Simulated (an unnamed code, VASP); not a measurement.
# Two plane-wave programs on YLu2F3

```
Y Lu F
1.0
     2.85913    1.65072    4.68495
    -2.85913    1.65072    4.68495
     0.00000   -3.30143    4.68495
Y Lu F
1 2 3
Direct
  0.50000 0.50000 0.50000
  0.22524 0.22524 0.22524
  0.77476 0.77476 0.77476
  0.00000 0.50000 0.50000
  0.50000 0.50000 0.00000
  0.50000 0.00000 0.50000
```

Change from the starting cell: species swapped into the Eu2Al3Ag type (R-3m, No. 166).

Alike in both runs: functional PBE; k mesh 6 × 6 × 6; occupations gaussian, width 0.1 eV; no spin polarisation.

The unnamed code relaxed the structure, and its values are those at the end. VASP's run is a single point on that final structure, the one shown.

|  | VASP | unnamed code |
| --- | --- | --- |
| version | VASP 6.6.1 | unnamed code |
| potentials or method | VASP PAW PBE potentials, release 64 (Y_sv, Lu, F_h) | scalar-relativistic, plane waves, PAW |
| plane-wave cutoff (eV) | 1350 | 420 |
| valence electrons in the cell | 82 | 82 |

|  | VASP | unnamed code | unnamed code less VASP |
| --- | --- | --- | --- |
| gap on the k mesh at the Fermi level (eV) | 0.05 | 0.05 | -0.003 |
| least direct gap on the mesh (eV) | 0.07 | 0.07 | -0.003 |
| pressure (GPa) | 0.4 | 0.3 | -0.06 |
| rms of the force components (eV/Å) | 0.024 | 0.012 | -0.0124 |

Spin-orbit coupling is off throughout.

Cost of the runs:

- unnamed code: 257 s of wall time on 1 thread of an Arm Neoverse V1, started by `dft run input.yaml --threads 1 --pin off --max-ram 2560MiB --backend cpu --events-out ev --progress --plain --runs-dir out`.

Each run was timed once on a host shared with other jobs, which can slow it. The unnamed code's time covers its whole relaxation, of 13 steps. The unnamed code was a development build. These times show the scale of the cost.
